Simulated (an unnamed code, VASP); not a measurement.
Two plane-wave programs on SnSe

```
Sn Se
1.0
    -2.14418    2.14418    3.04584
     2.14418   -2.14418    3.04584
     2.14418    2.14418   -3.04584
Sn Se
1 1
Direct
  0.26177 0.26177 0.00000
  0.73823 0.73823 0.00000
```

Alike in both runs: functional PBE; k mesh 12 × 12 × 12; occupations gaussian, width 0.02 eV; no spin polarisation.

The unnamed code relaxed the structure, and its values are those at the end. VASP's run is a single point on that final structure, the one shown.

|  | VASP | unnamed code |
| --- | --- | --- |
| version | VASP 6.6.1 | unnamed code |
| potentials or method | VASP PAW PBE potentials, release 64 (Sn_d, Se) | scalar-relativistic, plane waves, PAW |
| plane-wave cutoff (eV) | 520 | 420 |
| valence electrons in the cell | 20 | 30 |

```tsv
	VASP	unnamed code	unnamed code less VASP
gap on the k mesh at the Fermi level (eV)	0.46	0.46	-0.002
least direct gap on the mesh (eV)	0.49	0.49	0.000
pressure (GPa)	0.0	0.0	+0.01
```

VASP's potentials hold 20 valence electrons a cell and the unnamed code's 30, so a difference there can come from the potentials and not from the codes.

How long it took:

|  | unnamed code | VASP |
| --- | --- | --- |
| wall time | 126 s | not given |
| run on | 1 thread | 1 core |
| processor | Arm Neoverse V1 | Intel Xeon 8259CL |
| launch command | `dft run input.yaml --threads 1 --pin off --max-ram 2560MiB --backend cpu --events-out ev --progress --plain --runs-dir out` | `mpirun -np 1 vasp_std > vasp.out` |

Each run was timed once on a shared host, so it is rough. The unnamed code's time covers its whole relaxation, of 7 steps. The unnamed code was a development build.
